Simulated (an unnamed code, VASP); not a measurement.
## W2Cl in VASP and in the unnamed code

INCAR

```
PREC = Accurate ; ENCUT = 600
EDIFF = 1E-7 ; ISMEAR = 0
SIGMA = 0.1 ; LREAL = False
LASPH = True ; NELM = 80
ALGO = Normal ; ISIF = 3
LWAVE = False ; LCHARG = False
GGA = PE ; IBRION = 2
NSW = 90 ; EDIFFG = -0.04
```

KPOINTS

```
Automatic mesh
0
Gamma
  4 4 4
```

The input POSCAR:

```
W2Cl
1.0
    0.0000000000      3.8804466515      3.8804466515
    3.8804466515      0.0000000000      3.8804466515
    3.8804466515      3.8804466515      0.0000000000
W Cl
4 2
Direct
    0.6250000000      0.6250000000      0.6250000000
    0.1250000000      0.6250000000      0.6250000000
    0.6250000000      0.6250000000      0.1250000000
    0.6250000000      0.1250000000      0.6250000000
    0.0000000000      0.0000000000      0.0000000000
    0.2500000000      0.2500000000      0.2500000000
```

Input for the unnamed code:

```yaml
crystal:
  lattice:
    - [0.0, 3.8804466515, 3.8804466515]
    - [3.8804466515, 0.0, 3.8804466515]
    - [3.8804466515, 3.8804466515, 0.0]
  atoms:
    - { symbol: W, position: [0.625, 0.625, 0.625] }
    - { symbol: W, position: [0.125, 0.625, 0.625] }
    - { symbol: W, position: [0.625, 0.625, 0.125] }
    - { symbol: W, position: [0.625, 0.125, 0.625] }
    - { symbol: Cl, position: [0.0, 0.0, 0.0] }
    - { symbol: Cl, position: [0.25, 0.25, 0.25] }
basis:
  ecutwfc: 420
kpoints:
  mp_grid: { grid: [4, 4, 4] }
hamiltonian:
  xc: pbe
scf:
  occupations: { method: gaussian, width: 0.1 }
  lower_state_search: "off"
output:
  forces: true
  stress: true
  eigenvalues: true
relax:
  adjacent_minimum: "off"
  f_tol: 0.04
  max_steps: 70
  cell: { stress_tol: 0.4 }
```

Alike in both runs: task relaxation of cell and atoms; functional PBE; k mesh 4 × 4 × 4; occupations gaussian, width 0.1 eV; no spin polarisation.

|  | VASP | unnamed code |
| --- | --- | --- |
| version | VASP 6.6.1 | unnamed code |
| potentials or method | VASP PAW PBE potentials, release 64 (W_sv, Cl) | scalar-relativistic, plane waves, PAW |
| plane-wave cutoff (eV) | 600 | 420 |
| valence electrons in the cell | 70 | 70 |

|  | VASP | unnamed code | unnamed code less VASP |
| --- | --- | --- | --- |
| gap on the k mesh at the Fermi level, each at its own relaxed structure (eV) | none | none | - |
| relaxed volume (Å³/atom) | 18.79 | 18.73 | -0.060 |
| relaxed length of the cell vector where the two differ most in proportion (Å) | 5.422 | 5.416 | -0.0058 |

A gap of «none» marks a metal or a gap that the smearing closes.

Neither program's run includes spin-orbit coupling.

How long it took:

|  | VASP | unnamed code |
| --- | --- | --- |
| wall time | not given | 4.7 s |
| run on | 1 core | 1 thread |
| processor | Intel Xeon 6975P-C (Granite Rapids) | AMD EPYC 9R45 (Zen 5) |
| launch command | `mpirun -np 1 vasp_std > vasp.out` | `dft run input.yaml --threads 1 --pin off --max-ram 2560MiB --backend cpu --events-out ev --progress --plain --runs-dir out` |

Each time is that of a single run on a shared host, so it is rough. The unnamed code's time covers its whole relaxation, of 5 steps. The unnamed code was a development build. These times show the scale of the cost.
